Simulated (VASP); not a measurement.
# InSb3 (Fm-3m) in VASP: single point with PBEsol+D4

Aim: the single point of InSb3 with PBEsol+D4.

All numbers are computed with VASP 6.6.1; they aren't measurements. Logs are shortened: lines on timing, memory, paths and dates and some standing lists are left out, and cuts for length are marked.

**1. The cell of the first run**

The structure is cubic, space group Fm-3m (No. 225). Conventional cell: a = 7.786 Å, b = 7.786 Å, c = 7.786 Å, α = 90.00°, β = 90.00°, γ = 90.00°. Within 4.4 Å of In (site symmetry m-3m) lie 14 Sb at 3.37 to 3.89 Å. Within 4.4 Å of Sb (site symmetry -43m) lie 4 In at 3.37 Å and 10 Sb at 3.37 to 3.89 Å. Sb (site symmetry m-3m) has 8 Sb at 3.37 Å and 6 In at 3.89 Å within 4.4 Å.

**2. Single point, PBEsol+D4**

Input file INCAR:

```
PREC = Accurate
ENCUT = 500
EDIFF = 1E-6
ISMEAR = 0
SIGMA = 0.01
LREAL = F
LASPH = T
NELM = 120
ALGO = Normal
ISIF = 2
LWAVE = F
LCHARG = T
GGA = PS
IVDW = 13
LELF = T
LVHAR = T
NBANDS = 22
GGA_COMPAT = F
```

Input file KPOINTS:

```
Automatic mesh
0
Gamma
  4 4 4
```

Input file POSCAR:

```
InSb3
1.0
    0.0000000000      3.8931586670      3.8931586670
    3.8931586670      0.0000000000      3.8931586670
    3.8931586670      3.8931586670      0.0000000000
In Sb
1 3
Direct
    0.0000000000      0.0000000000      0.0000000000
    0.2500000000      0.2500000000      0.2500000000
    0.7500000000      0.7500000000      0.7500000000
    0.5000000000      0.5000000000      0.5000000000
```

Potentials or basis: VASP PAW PBE potentials, release 64 (In_d, Sb).

Started as:

```sh
cat potpaw_PBE.64/In_d/POTCAR potpaw_PBE.64/Sb/POTCAR > POTCAR
mpirun -np 1 vasp_std > vasp.out
```

OUTCAR:

```text
PREC = Accurate
   ENCUT = 500
   EDIFF = 1E-6
   ISMEAR = 0
   LREAL = F
   LASPH = T
   NELM = 120
   ISIF = 2
   GGA = PS
   IVDW = 13

 ion  position               nearest neighbor table
   1  0.000  0.000  0.000-   3 3.37   3 3.37   3 3.37   2 3.37   3 3.37   2 3.37   2 3.37   2 3.37
                             4 3.89   4 3.89   4 3.89   4 3.89   4 3.89   4 3.89
   2  0.250  0.250  0.250-   1 3.37   1 3.37   1 3.37   1 3.37   4 3.37   4 3.37   4 3.37   4 3.37

   3  0.750  0.750  0.750-   4 3.37   4 3.37   4 3.37   1 3.37   4 3.37   1 3.37   1 3.37   1 3.37

   4  0.500  0.500  0.500-   2 3.37   2 3.37   2 3.37   2 3.37   3 3.37   3 3.37   3 3.37   3 3.37
                             1 3.89   1 3.89   1 3.89   1 3.89   1 3.89   1 3.89

  LATTYP: Found a face centered cubic cell.
 ALAT       =     7.7863173340

  Lattice vectors:

 A1 = (   0.0000000000,   3.8931586670,   3.8931586670)
 A2 = (   3.8931586670,   0.0000000000,   3.8931586670)
 A3 = (   3.8931586670,   3.8931586670,   0.0000000000)

Analysis of symmetry for initial positions (statically):
=====================================================================
 Subroutine PRICEL returns:
 Original cell was already a primitive cell.

 Routine SETGRP: Setting up the symmetry group for a
 face centered cubic supercell.

 Subroutine GETGRP returns: Found 48 space group operations
 (whereof 48 operations were pure point group operations)
 out of a pool of 48 trial point group operations.

The static configuration has the point symmetry O_h .

Analysis of symmetry for dynamics (positions and initial velocities):
=====================================================================
 Subroutine PRICEL returns:
 Original cell was already a primitive cell.

 Routine SETGRP: Setting up the symmetry group for a
 face centered cubic supercell.

 Subroutine GETGRP returns: Found 48 space group operations
 (whereof 48 operations were pure point group operations)
 out of a pool of 48 trial point group operations.

The dynamic configuration has the point symmetry O_h .

 Subroutine INISYM returns: Found 48 space group operations
 (whereof 48 operations are pure point group operations),
 and found     1 'primitive' translations

----------------------------------------------------------------------------------------

                                     Primitive cell

  volume of cell :     118.0148

  direct lattice vectors                    reciprocal lattice vectors
     0.000000000  3.893158667  3.893158667    -0.128430419  0.128430419  0.128430419
     3.893158667  0.000000000  3.893158667     0.128430419 -0.128430419  0.128430419
     3.893158667  3.893158667  0.000000000     0.128430419  0.128430419 -0.128430419

  length of vectors
     5.505757787  5.505757787  5.505757787     0.222448011  0.222448011  0.222448011

  position of ions in fractional coordinates (direct lattice)
     0.000000000  0.000000000  0.000000000
     0.250000000  0.250000000  0.250000000
     0.750000000  0.750000000  0.750000000
     0.500000000  0.500000000  0.500000000

  ion indices of the primitive-cell ions
   primitive index   ion index
                 1           1
                 2           2
                 3           3
                 4           4

----------------------------------------------------------------------------------------

 KPOINTS: Automatic mesh

Automatic generation of k-mesh.
 Grid dimensions read from file:
 generate k-points for:    4    4    4

 Generating k-lattice:

  Cartesian coordinates                     Fractional coordinates (reciprocal lattice)
    -0.032107605  0.032107605  0.032107605     0.250000000  0.000000000  0.000000000
     0.032107605 -0.032107605  0.032107605     0.000000000  0.250000000  0.000000000
     0.032107605  0.032107605 -0.032107605     0.000000000  0.000000000  0.250000000

  Length of vectors
     0.055612003  0.055612003  0.055612003

  Shift w.r.t. Gamma in fractional coordinates (k-lattice)
     0.000000000  0.000000000  0.000000000

 Subroutine IBZKPT returns following result:
 ===========================================

 Found      8 irreducible k-points:

 Following reciprocal coordinates:
            Coordinates               Weight
  0.000000  0.000000  0.000000      1.000000
  0.250000  0.000000  0.000000      8.000000
  0.500000  0.000000  0.000000      4.000000
  0.250000  0.250000  0.000000      6.000000
  0.500000  0.250000  0.000000     24.000000
 -0.250000  0.250000  0.000000     12.000000
  0.500000  0.500000  0.000000      3.000000
 -0.250000  0.500000  0.250000      6.000000
   k-points           NKPTS =      8   k-points in BZ     NKDIM =      8   number of bands    NBANDS=     22
   number of dos      NEDOS =    301   number of ions     NIONS =      4
   total plane-waves  NPLWV =  64000
   dimension x,y,z NGX =    40 NGY =   40 NGZ =   40
   dimension x,y,z NGXF=    80 NGYF=   80 NGZF=   80
   ions per type =               1   3
   NGX,Y,Z   is equivalent  to a cutoff of  12.08, 12.08, 12.08 a.u.
   NGXF,Y,Z  is equivalent  to a cutoff of  24.16, 24.16, 24.16 a.u.
 SYSTEM =  unknown system
   PREC   = accura    normal or accurate (medium, high low for compatibility)
   ISTART =      0    job   : 0-new  1-cont  2-samecut
   ICHARG =      2    charge: 1-file 2-atom 10-const
   ISPIN  =      1    spin polarized calculation?
   LNONCOLLINEAR =      F non collinear calculations
   LSORBIT =      F    spin-orbit coupling
   LASPH  =      T    aspherical Exc in radial PAW
   ENCUT  =  500.0 eV  36.75 Ry    6.06 a.u.  10.04 10.04 10.04*2*pi/ulx,y,z
   NELM   =    120;   NELMIN=  2; NELMDL= -5     # of ELM steps
   EDIFF  = 0.1E-05   stopping-criterion for ELM
   LREAL  =      F    real-space projection
   EDIFFG = 0.1E-04   stopping-criterion for IOM
   NSW    =      0    number of steps for IOM
   IBRION =     -1    ionic relax: 0-MD 1-quasi-New 2-CG
   NFREE  =      0    steps in history (QN), initial steepest desc. (CG)
   ISIF   =      2    stress and relaxation
   ISYM   =      2    0-nonsym 1-usesym 2-fastsym
   POTIM  = 0.5000    time-step for ionic-motion
   TEBEG  =    0.0;   TEEND  =   0.0 temperature during run
   PSTRESS=    0.0 pullay stress
   NELECT =      28.0000    total number of electrons
   NUPDOWN=      -1.0000    fix difference up-down
   EMIN   =  10.00;   EMAX   =-10.00  energy-range for DOS
   EFERMI =   0.00;   METHOD = LEGACY
   ISMEAR =     0;   SIGMA  =   0.01  broadening in eV -4-tet -1-fermi 0-gaus
   EFERMI_NEDOS =   21; number of points for ismear=-14 and -15
   IALGO  =     38    algorithm
   IMIX   =      4    mixing-type and parameters
     AMIX     =   0.40;   BMIX     =  1.00
     AMIX_MAG =   1.60;   BMIX_MAG =  1.00
  volume/ion in A,a.u.               =      29.50       199.10
  Fermi-wavevector in a.u.,A,eV,Ry     =   1.013481  1.915200 13.975126  1.027143
  Thomas-Fermi vector in A             =   2.146652
   LORBIT       =      0    0 simple, 1 ext, 2 COOP (PROOUT), +10 PAW based schemes
   GGA     = PS    functional components
   LHFCALC =     F    Hartree Fock is set to
   AEXX    =    0.0000 exact exchange contribution
   IVDW    =    13    specifies the selected vdW correction
   LEPSILON=     F    determine dielectric tensor
   LRPA    =     F    only Hartree local field effects (RPA)
 non-spin polarized calculation
 Gauss-broadening in eV      SIGMA  =   0.01
  energy-cutoff  :      500.00
  volume of cell :      118.01
 maximum number of plane-waves:      3028
   NGX = 21   NGY = 21   NGZ = 21

 number of electron      28.0000012 magnetization

 Free energy of the ion-electron system (eV)
  ---------------------------------------------------
  ext. energy  EPLUGINS =         0.00000000
  ---------------------------------------------------
  free energy    TOTEN  =       -15.54124200 eV

  energy without entropy =      -15.54054482  energy(sigma->0) =      -15.54089341

 E-fermi :   6.9229     XC(G=0):  -9.9213

 val. band max:        6.9068913603   @ k =   0.5000   0.2500   0.0000
 cond. band min:       6.9329001646   @ k =   0.2500   0.0000   0.0000
 fundamental gap:      0.0260088043
 Fermi energy:         6.9229086785

 k-point     1 :       0.0000    0.0000    0.0000
  band No.  band energies     occupation
      1      -7.5505      2.00000
      2      -7.5505      2.00000
      3      -7.5505      2.00000
      4      -7.5279      2.00000
      5      -7.5279      2.00000
      6      -4.8184      2.00000
[... 14 lines left out ...]
     21      12.9919      0.00000
     22      12.9919      0.00000

 k-point     2 :       0.2500    0.0000    0.0000
  band No.  band energies     occupation
      1      -7.5553      2.00000
      2      -7.5485      2.00000
      3      -7.5485      2.00000
      4      -7.5284      2.00000
      5      -7.5284      2.00000
      6      -4.4010      2.00000
[... 14 lines left out ...]
     21      11.7310      0.00000
     22      12.2550      0.00000

 k-point     3 :       0.5000    0.0000    0.0000
  band No.  band energies     occupation
      1      -7.5606      2.00000
      2      -7.5468      2.00000
      3      -7.5468      2.00000
      4      -7.5285      2.00000
      5      -7.5285      2.00000
      6      -3.5145      2.00000
[... 14 lines left out ...]
     21      12.1422      0.00000
     22      14.9390      0.00000

 k-point     4 :       0.2500    0.2500    0.0000
  band No.  band energies     occupation
      1      -7.5586      2.00000
      2      -7.5465      2.00000
      3      -7.5465      2.00000
      4      -7.5313      2.00000
      5      -7.5270      2.00000
      6      -4.2601      2.00000
[... 14 lines left out ...]
     21      11.3505      0.00000
     22      11.3505      0.00000

 k-point     5 :       0.5000    0.2500    0.0000
  band No.  band energies     occupation
      1      -7.5601      2.00000
      2      -7.5482      2.00000
      3      -7.5444      2.00000
      4      -7.5325      2.00000
      5      -7.5274      2.00000
      6      -3.3764      2.00000
[... 14 lines left out ...]
     21      11.7890      0.00000
     22      13.0503      0.00000

 k-point     6 :      -0.2500    0.2500    0.0000
  band No.  band energies     occupation
      1      -7.5553      2.00000
      2      -7.5514      2.00000
      3      -7.5461      2.00000
      4      -7.5296      2.00000
      5      -7.5292      2.00000
      6      -3.7385      2.00000
[... 14 lines left out ...]
     21      12.0435      0.00000
     22      13.4702      0.00000

 k-point     7 :       0.5000    0.5000    0.0000
  band No.  band energies     occupation
      1      -7.5669      2.00000
      2      -7.5423      2.00000
      3      -7.5423      2.00000
      4      -7.5360      2.00000
      5      -7.5261      2.00000
      6      -2.8126      2.00000
[... 14 lines left out ...]
     21      11.6962      0.00000
     22      12.3289      0.00000

 k-point     8 :      -0.2500    0.5000    0.2500
  band No.  band energies     occupation
      1      -7.5551      2.00000
      2      -7.5551      2.00000
      3      -7.5423      2.00000
      4      -7.5335      2.00000
      5      -7.5278      2.00000
      6      -2.5758      2.00000
[... 14 lines left out ...]
     21      10.8370      0.00000
     22      14.4377      0.00000

------------------------ aborting loop because EDIFF is reached ----------------------------------------

  DFT-D4 for vdW energy calculation

  Edisp (eV):   -1.07170

  FORCE on cell =-STRESS in cart. coord.  units (eV):
  Direction    XX          YY          ZZ          XY          YZ          ZX
  --------------------------------------------------------------------------------------
  -------------------------------------------------------------------------------------
  Total      -5.94134    -5.94134    -5.94134     0.00000     0.00000     0.00000
  in kB     -80.66011   -80.66011   -80.66011     0.00000     0.00000     0.00000
  external pressure =      -80.66 kB  Pullay stress =        0.00 kB

 VOLUME and BASIS-vectors are now :
 -----------------------------------------------------------------------------
  energy-cutoff  :      500.00
  volume of cell :      118.01
      direct lattice vectors                 reciprocal lattice vectors
     0.000000000  3.893158667  3.893158667    -0.128430419  0.128430419  0.128430419
     3.893158667  0.000000000  3.893158667     0.128430419 -0.128430419  0.128430419
     3.893158667  3.893158667  0.000000000     0.128430419  0.128430419 -0.128430419

 POSITION                                       TOTAL-FORCE (eV/Angst)
 -----------------------------------------------------------------------------------
      0.00000      0.00000      0.00000        -0.000000      0.000000      0.000000
      1.94658      1.94658      1.94658        -0.000000     -0.000000      0.000000
      5.83974      5.83974      5.83974         0.000000      0.000000     -0.000000
      3.89316      3.89316      3.89316         0.000000      0.000000      0.000000
 -----------------------------------------------------------------------------------
    total drift:                               -0.000000      0.000000      0.000000

  FREE ENERGIE OF THE ION-ELECTRON SYSTEM (eV)
  ---------------------------------------------------
  free  energy   TOTEN  =       -16.6129435583 eV

  energy  without entropy=      -16.6122463795  energy(sigma->0) =      -16.61259497
```

Wall time 24 s (1 thread of Intel Xeon Platinum 8259CL at 2.50GHz (Skylake/Cascade Lake), shared host); peak memory 0.24 GiB.

What came out:

```
Free energy                : -16.6129 eV
Pressure                   : -8.1 GPa
Band gap on the k mesh     : zero (bands 14 and 15 overlap by 3.27 eV)
Dispersion energy per atom : -0.268 eV
```

Caveat: the cell stands under tension; the PAW data sets were made with another functional, which shifts forces and pressure a little; spin-orbit coupling is left out, which moves the levels of the heavy elements.

The gap in the log of VASP goes by the Fermi energy; the results here count the filled bands.